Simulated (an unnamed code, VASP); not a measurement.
Two plane-wave programs on SnSe

```xyz
4
Lattice="5.1097 0.0000 0.0000 -2.5549 4.4251 0.0000 0.0000 0.0000 6.1683" Properties=species:S:1:pos:R:3 pbc="T T T"
Sn    2.5549    1.4750    2.8110
Sn    0.0000    2.9501    5.8952
Se    2.5549    1.4750    5.6758
Se    0.0000    2.9501    2.5916
```

Change from the starting cell: species swapped into the CdSe type (P6_3mc, No. 186).

Alike in both runs: functional PBE; k mesh 6 × 6 × 6; occupations gaussian, width 0.02 eV; no spin polarisation.

The unnamed code relaxed the structure, and its values are those at the end. VASP's run is a single point on that final structure, the one shown.

|  | VASP | unnamed code |
| --- | --- | --- |
| version | VASP 6.6.1 | unnamed code |
| potentials or method | VASP PAW PBE potentials, release 64 (Sn_d, Se) | scalar-relativistic, plane waves, PAW |
| plane-wave cutoff (eV) | 520 | 420 |
| valence electrons in the cell | 40 | 60 |

The unnamed code gave:

* gap on the k mesh at the Fermi level (eV): 0.74
* least direct gap on the mesh (eV): 0.74
* pressure (GPa): 0.0
* rms of the force components (eV/Å): 0.001

Task: Which values does VASP return?

Result: gap on the k mesh at the Fermi level (eV): 0.74; least direct gap on the mesh (eV): 0.74; pressure (GPa): 0.0; rms of the force components (eV/Å): 0.005.

VASP's potentials hold 40 valence electrons a cell and the unnamed code's 60, so a difference there can come from the potentials and not from the codes.

Cost of the runs:

- unnamed code: 40 s of wall time on 1 thread of an Intel Xeon 6975P-C (Granite Rapids), started by `dft run input.yaml --threads 1 --pin off --max-ram 2560MiB --backend cpu --events-out ev --progress --plain --runs-dir out`.

Each time is that of a single run on a shared host, so it is rough. The unnamed code's time covers its whole relaxation, of 6 steps. The unnamed code was a development build. These times show the scale of the cost.
